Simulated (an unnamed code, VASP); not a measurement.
NaYH3: VASP beside the unnamed code

```
Na Y H
1.0
     3.67392    0.00000    0.00000
     0.00000    3.67392    0.00000
     0.00000    0.00000    3.67392
Na Y H
1 1 3
Direct
  0.50000 0.50000 0.50000
  0.00000 0.00000 0.00000
  0.00000 0.00000 0.50000
  0.50000 0.00000 0.00000
  0.00000 0.50000 0.00000
```

Alike in both runs: task single point; functional r2SCAN; k mesh 7 × 7 × 7; occupations fermi-dirac, width 0.0275 eV; no spin polarisation.

|  | VASP | unnamed code |
| --- | --- | --- |
| version | VASP 6.6.1 | unnamed code |
| potentials or method | VASP PAW PBE potentials, release 64 (Na_pv, Y_sv, H) | PAW plane waves |
| plane-wave cutoff (eV) | 550 | 500 |
| valence electrons in the cell | 21 | 23 |

```tsv
	VASP	unnamed code	unnamed code less VASP
pressure (GPa)	40.3	40.5	+0.21
```

VASP's potentials were made for PBE, not for r2SCAN. Both programs put the cell under a high pressure, so it lies far from rest at this level. The functional is the same, so the differences come from potentials, cutoffs and numerics. VASP's potentials hold 21 valence electrons a cell and the unnamed code's 23, so a difference there can come from the potentials and not from the codes.
